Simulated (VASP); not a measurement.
Write the native input for VASP 6.6.1 that does the following.

```
Task                   : single point
Functional             : PBEsol
Potentials or basis    : VASP PAW PBE potentials, release 64 (La)
Cutoff                 : 500 eV
k mesh                 : 10 × 10 × 6
Occupations            : fermi-dirac, width 0.05 eV
Spin                   : no spin polarisation
Dipole correction      : no
Further INCAR settings : ALGO = Normal; EDIFF = 1e-06; NBANDS = 18
```

The structure of La lies in POSCAR:

```
La
1.0
    3.7500000000      0.0000000000      0.0000000000
   -1.8750000000      3.2475950000      0.0000000000
    0.0000000000      0.0000000000      6.0700000000
La
2
Direct
    0.3333333333      0.6666666667      0.2500000000
    0.6666666667      0.3333333333      0.7500000000
```

These files were run (other wordings do the same):

INCAR

```
SYSTEM = La
PREC = Accurate ; ENCUT = 500
EDIFF = 1E-6 ; ISMEAR = -1
SIGMA = 0.05 ; LREAL = .False.
LASPH = .True. ; NELM = 200
ALGO = Normal ; ISIF = 2
LWAVE = .False. ; LCHARG = .False.
GGA = PS ; NBANDS = 18
GGA_COMPAT = .False. ; LMAXMIX = 6
```

KPOINTS

```
regular mesh
0
Gamma
  10 10 6
  0 0 0
```

Potentials or basis: VASP PAW PBE potentials, release 64 (La).

Command:

```bash
$ cat potpaw_PBE.64/La/POTCAR > POTCAR
$ mpirun -np 1 vasp_std > vasp.out
```

It gave:

```
Pressure               : -1.7 GPa
Band gap on the k mesh : zero (bands 11 and 12 overlap by 1.50 eV)
```

Caveat: the PAW data sets were made with another functional, which shifts forces and pressure a little; spin-orbit coupling is left out, which moves the levels of the heavy elements.

Wall time 73 s on 1 thread of Intel(R) Xeon(R) Processor (Emerald Rapids), with other jobs on the host, peak memory 0.23 GiB.
